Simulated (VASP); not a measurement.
# Zn26S27 (a cell with a defect) in VASP: single point with PBE

Aim: the single point of Zn26S27 (a cell with a defect) with PBE.

Program: VASP 6.6.1. These are calculated values, not measurements. Logs are shortened: lines on timing, memory, paths and dates and some standing lists are left out, and cuts for length are marked.

## Step 1: The cell of the first run

The cell holds a defect, 53 atoms: a = 11.548 Å, b = 11.548 Å, c = 11.548 Å, α = 60.00°, β = 60.00°, γ = 60.00°.

## Step 2: Single point, PBE

INCAR

```
SYSTEM = Zn26S27
PREC     = Accurate       ! precision mode
ENCUT    = 400            ! plane-wave cutoff, eV
EDIFF    = 1E-6           ! SCF threshold, eV
ISMEAR   = -1             ! smearing method
SIGMA    = 0.01           ! smearing width, eV
LREAL    = Auto         
LASPH    = .True.         ! aspherical terms in the spheres
NELM     = 120            ! most SCF steps
ALGO     = Normal         ! electronic algorithm
ISIF     = 2              ! what is computed and relaxed
LWAVE    = .False.        ! write WAVECAR
LCHARG   = .False.        ! write CHGCAR
GGA      = PE             ! functional
NBANDS   = 269            ! bands
NELECT   = 476.0        
GGA_COMPAT= .False.
```

KPOINTS

```
Automatic mesh
0
Gamma
  1 1 1
  0.25 0.25 0.25
```

POSCAR

```
Zn26S27
1.0
    0.0000000000      8.1654911300      8.1654911300
    8.1654911300      0.0000000000      8.1654911300
    8.1654911300      8.1654911300      0.0000000000
Zn S
26 27
Direct
   -0.0068389640     -0.0012475061     -0.0030249864
   -0.0070079679     -0.0000366787      0.3442677795
   -0.2493961438      0.2021671414      0.6838165532
    0.0018670034      0.3368429353     -0.0024216547
    0.0058995839      0.3407250043      0.3262727199
    0.0048327160      0.3411190406      0.6634946280
   -0.0016957339      0.6806949406     -0.0078913196
   -0.0015117890      0.6699667433      0.3330584109
   -0.0021149371      0.6819801052      0.6633923684
    0.3291110060     -0.0029322180      0.0029249925
    0.3266634496     -0.0016199271      0.3455147345
    0.3253105610     -0.0016250707      0.6616930218
    0.3444192095      0.3338098048     -0.0097020496
    0.3356537845      0.3334595503      0.3323752309
    0.3417871571      0.3348943691      0.6660755506
    0.3325556855      0.6668527849     -0.0026050484
    0.3324712448      0.6670738983      0.3362704039
    0.3454203740      0.6779382785      0.6547297541
    0.6666418974     -0.0132440901      0.0127968420
    0.6655171641     -0.0030875669      0.3347001982
    0.6657395634     -0.0152036783      0.6659506959
    0.6706758250      0.3281292524     -0.0046971455
    0.6716956044      0.3289077726      0.3360104685
    0.6658005518      0.6619129718      0.0021781299
    0.6656929649      0.6604960944      0.3449989664
    0.6658432926      0.6592516499      0.6610701566
    0.2593196743      0.2521012475      0.2412340505
    0.2585418276      0.2520573432      0.5824675974
    0.2534626475      0.2493518109      0.9161459955
    0.2509921899      0.5850769322      0.2492903939
    0.2521613786      0.5853064346      0.5854717645
    0.2526125455      0.5845116263      0.9118592356
    0.2464225933      0.9180938881      0.2531036366
    0.2370144636      0.9196538678      0.5872365083
    0.2462288511      0.9177733930      0.9161565889
    0.5876601203      0.2490449708      0.2484729293
    0.5943466134      0.2368842203      0.5867986290
    0.5965473384      0.2368327844      0.9111295183
    0.5843421325      0.5799813416      0.2533926578
    0.5889982517      0.5672830852      0.5876170733
    0.5843279876      0.5793320848      0.9161025198
    0.5783471471      0.9120014193      0.2582554394
    0.5774043380      0.9109720262      0.5842560997
    0.5792065566      0.9118698289      0.9209450945
    0.9214125495      0.2531676254      0.2476950826
    0.9494583212      0.2519201193      0.5674557018
    0.9207443717      0.2521419676      0.9143952129
    0.9182522987      0.5903943710      0.2440447204
    0.9182797312      0.5909414294      0.5830948714
    0.9169646235      0.5863781399      0.9160848234
    0.9157340791      0.9210259837      0.2494973624
    0.9089125665      0.9273542007      0.5891004501
    0.9097536672      0.9245472660      0.9112309819
```

Potentials or basis: VASP PAW PBE potentials, release 64 (Zn, S).

On the command line:

```
> cat potpaw_PBE.64/Zn/POTCAR potpaw_PBE.64/S/POTCAR > POTCAR
> mpirun -np 1 vasp_std > vasp.out
```

OUTCAR:

```text
SYSTEM = Zn26S27
   PREC = Accurate
   ENCUT = 400
   EDIFF = 1E-6
   ISMEAR = -1
   LREAL = Auto
   LASPH = .True.
   NELM = 120
   ISIF = 2
   GGA = PE
   NELECT = 476.0

 ion  position               nearest neighbor table
   1  0.993  0.999  0.997-  53 2.30  51 2.38  35 2.39  47 2.39
   2  0.993  1.000  0.344-  52 2.31  51 2.37  33 2.39  45 2.39
   3  0.751  0.202  0.684-  46 2.21  37 2.35  38 2.43
   4  0.002  0.337  0.998-  47 2.35  50 2.35  45 2.36  29 2.37
   5  0.006  0.341  0.326-  46 2.29  48 2.35  45 2.36  27 2.39
   6  0.005  0.341  0.663-  46 2.28  49 2.36  47 2.37  28 2.39
   7  0.998  0.681  0.992-  53 2.30  50 2.38  48 2.38  32 2.40
   8  0.998  0.670  0.333-  48 2.35  49 2.36  51 2.37  30 2.38
   9  0.998  0.682  0.663-  52 2.32  49 2.37  50 2.39  31 2.40
[... 30 lines left out ...]
  40  0.589  0.567  0.588-  26 2.29  25 2.29  18 2.32
  41  0.584  0.579  0.916-  24 2.36  22 2.37  16 2.37  26 2.41
  42  0.578  0.912  0.258-  19 2.32  20 2.34  25 2.37  11 2.37
  43  0.577  0.911  0.584-  21 2.30  20 2.35  26 2.37  12 2.38
  44  0.579  0.912  0.921-  24 2.36  10 2.36  19 2.40  21 2.41
  45  0.921  0.253  0.248-  23 2.36   4 2.36   5 2.36   2 2.39
  46  0.949  0.252  0.567-   3 2.21   6 2.28   5 2.29
  47  0.921  0.252  0.914-   4 2.35  22 2.36   6 2.37   1 2.39
  48  0.918  0.590  0.244-   8 2.35   5 2.35   7 2.38  25 2.39
  49  0.918  0.591  0.583-   6 2.36   8 2.36   9 2.37  26 2.39
  50  0.917  0.586  0.916-   4 2.35  24 2.37   7 2.38   9 2.39
  51  0.916  0.921  0.249-  20 2.36   8 2.37   2 2.37   1 2.38
  52  0.909  0.927  0.589-   2 2.31  21 2.31   9 2.32
  53  0.910  0.925  0.911-   1 2.30   7 2.30  19 2.30

  LATTYP: Found a face centered cubic cell.
 ALAT       =    16.3309822600

  Lattice vectors:

 A1 = (   0.0000000000,   8.1654911300,   8.1654911300)
 A2 = (   8.1654911300,   0.0000000000,   8.1654911300)
 A3 = (   8.1654911300,   8.1654911300,   0.0000000000)

Analysis of symmetry for initial positions (statically):
=====================================================================
 Subroutine PRICEL returns:
 Original cell was already a primitive cell.

 Routine SETGRP: Setting up the symmetry group for a
 face centered cubic supercell.

 Subroutine GETGRP returns: Found  1 space group operations
 (whereof  1 operations were pure point group operations)
 out of a pool of 48 trial point group operations.

The static configuration has the point symmetry C_1 .

Analysis of symmetry for dynamics (positions and initial velocities):
=====================================================================
 Subroutine PRICEL returns:
[... 196 lines left out ...]
   ISIF   =      2    stress and relaxation
   ISYM   =      2    0-nonsym 1-usesym 2-fastsym
   POTIM  = 0.5000    time-step for ionic-motion
   TEBEG  =    0.0;   TEEND  =   0.0 temperature during run
   PSTRESS=    0.0 pullay stress
   NELECT =     476.0000    total number of electrons
   NUPDOWN=      -1.0000    fix difference up-down
   EMIN   =  10.00;   EMAX   =-10.00  energy-range for DOS
   EFERMI =   0.00;   METHOD = LEGACY
   ISMEAR =    -1;   SIGMA  =   0.01  broadening in eV -4-tet -1-fermi 0-gaus
   EFERMI_NEDOS =   21; number of points for ismear=-14 and -15
   IALGO  =     38    algorithm
   IMIX   =      4    mixing-type and parameters
     AMIX     =   0.40;   BMIX     =  1.00
     AMIX_MAG =   1.60;   BMIX_MAG =  1.00
  volume/ion in A,a.u.               =      20.54       138.64
  Fermi-wavevector in a.u.,A,eV,Ry     =   1.242467  2.347922 21.003641  1.543724
  Thomas-Fermi vector in A             =   2.376820
   LORBIT       =      0    0 simple, 1 ext, 2 COOP (PROOUT), +10 PAW based schemes
   GGA     = PE    functional components
   LHFCALC =     F    Hartree Fock is set to
   AEXX    =    0.0000 exact exchange contribution
   IVDW    =     0    specifies the selected vdW correction
   LEPSILON=     F    determine dielectric tensor
   LRPA    =     F    only Hartree local field effects (RPA)
 non-spin polarized calculation
  energy-cutoff  :      400.00
  volume of cell :     1088.87
 maximum number of plane-waves:     19789
 NGX is ok and might be reduce to    80
   NGX = 37   NGY = 37   NGZ = 37

 number of electron     475.9999907 magnetization

 Free energy of the ion-electron system (eV)
  ---------------------------------------------------
  ext. energy  EPLUGINS =         0.00000000
  ---------------------------------------------------
  free energy    TOTEN  =      -172.54963670 eV

  energy without entropy =     -172.54963670  energy(sigma->0) =     -172.54963670

 E-fermi :   2.4244     XC(G=0):  -9.4665

 val. band max:        2.1705230045   @ k =   0.2500   0.2500   0.2500
 cond. band min:       4.1798282576   @ k =   0.0000   0.2500   0.0000
 fundamental gap:      2.0093052531
 Fermi energy:         2.4244140225

 k-point     1 :       0.2500    0.2500    0.2500
  band No.  band energies     occupation
      1     -11.1008      2.00000
      2     -10.7465      2.00000
      3     -10.6028      2.00000
      4     -10.5803      2.00000
      5     -10.5568      2.00000
      6     -10.5035      2.00000
[... 1001 lines left out ...]
    249       5.7243      0.00000
    250       5.7830      0.00000
 [bands above 250 left out]

------------------------ aborting loop because EDIFF is reached ----------------------------------------

  FORCE on cell =-STRESS in cart. coord.  units (eV):
  Direction    XX          YY          ZZ          XY          YZ          ZX
  --------------------------------------------------------------------------------------
  -------------------------------------------------------------------------------------
  Total       15.5852420     16.1606385     18.3197722      1.3319518      0.0993688      1.0081276
  in kB       22.9322782     23.7789223     26.9558929      1.9598470      0.1462122      1.4833688
  external PRESSURE =      24.5556978 kB  Pullay stress =       0.0000000 kB

 VOLUME and BASIS-vectors are now :
 -----------------------------------------------------------------------------
  energy-cutoff  :      400.00
  volume of cell :     1088.87
      direct lattice vectors                 reciprocal lattice vectors
     0.000000000  8.165491130  8.165491130    -0.061233304  0.061233304  0.061233304
     8.165491130  0.000000000  8.165491130     0.061233304 -0.061233304  0.061233304
     8.165491130  8.165491130  0.000000000     0.061233304  0.061233304 -0.061233304

 POSITION                                       TOTAL-FORCE (eV/Angst)
 -----------------------------------------------------------------------------------
     16.29610     16.25044     16.26495         0.009761      0.031342     -0.007246
     10.97631     10.91938     16.27346         0.029420      0.063979     -0.006295
      7.23449     11.71275      7.77984         0.643219     -0.395239      0.164027
     10.89621      8.16096      2.76573         0.033886      0.027238      0.021584
      5.44636      2.71235      2.83036         0.052409      0.035506      0.014543
      8.20316      5.45722      2.82487         0.000502     -0.022336      0.010850
[... 45 lines left out ...]
     12.38260     12.23201     14.99402        -0.077592     -0.004057     -0.026240
     14.99003     14.86923     14.97797        -0.055276      0.046384      0.039431
 -----------------------------------------------------------------------------------
    total drift:                                0.011004     -0.000397     -0.001090

  FREE ENERGIE OF THE ION-ELECTRON SYSTEM (eV)
  ---------------------------------------------------
  free  energy   TOTEN  =      -172.5496367005 eV

  energy  without entropy=     -172.5496367005  energy(sigma->0) =     -172.54963670
```

Wall time 69 min (1 thread of Intel Xeon 8259CL, shared host); peak memory 1.2 GiB.

What came out:

| Quantity | Value |
| --- | --- |
| Free energy | -172.5496 eV |
| Largest force | 0.773 eV/Å |

Forces in eV/Å, atoms in the order of the input:
```
Zn   0.010  0.031 -0.007
Zn   0.029  0.064 -0.006
Zn   0.643 -0.395  0.164
Zn   0.034  0.027  0.022
Zn   0.052  0.036  0.015
Zn   0.001 -0.022  0.011
Zn   0.019  0.057  0.024
Zn   0.025  0.023  0.024
Zn   0.021  0.009  0.046
Zn   0.017  0.042  0.031
Zn   0.023  0.024  0.038
Zn   0.021  0.022  0.027
Zn   0.045 -0.008  0.023
Zn   0.022  0.024  0.035
Zn   0.051 -0.008  0.020
Zn   0.022  0.025  0.024
Zn   0.030  0.031  0.028
Zn   0.014  0.034  0.045
Zn  -0.034  0.084  0.014
Zn   0.015  0.031  0.035
Zn  -0.026  0.095  0.073
Zn   0.024  0.048  0.061
Zn   0.008  0.010  0.061
Zn   0.022  0.032  0.044
Zn   0.021  0.026  0.047
Zn   0.022  0.025  0.039
S   -0.034 -0.008 -0.042
S   -0.047 -0.032 -0.054
S   -0.035 -0.023 -0.047
S   -0.026 -0.027 -0.030
S   -0.052 -0.051 -0.055
S   -0.022 -0.010 -0.036
S   -0.039 -0.038 -0.028
S    0.026  0.012 -0.018
S   -0.025 -0.014 -0.014
S   -0.041 -0.040 -0.040
S   -0.076 -0.061 -0.075
S   -0.018 -0.029 -0.015
S   -0.036 -0.039 -0.028
S   -0.030  0.049 -0.032
S   -0.022 -0.024 -0.019
S   -0.032 -0.023 -0.012
S   -0.013 -0.005 -0.017
S   -0.038 -0.025 -0.011
S   -0.050 -0.023 -0.059
S   -0.204  0.118 -0.081
S   -0.030 -0.006 -0.047
S   -0.023 -0.004 -0.050
S   -0.045 -0.048 -0.069
S   -0.041 -0.028 -0.036
S   -0.044 -0.029 -0.035
S   -0.078 -0.004 -0.026
S   -0.055  0.046  0.039
```

Caveat: the cell carries a net charge on a neutralising background, which shifts energy and pressure; the cell is charged against a uniform background, so pressure and absolute levels hang on convention.
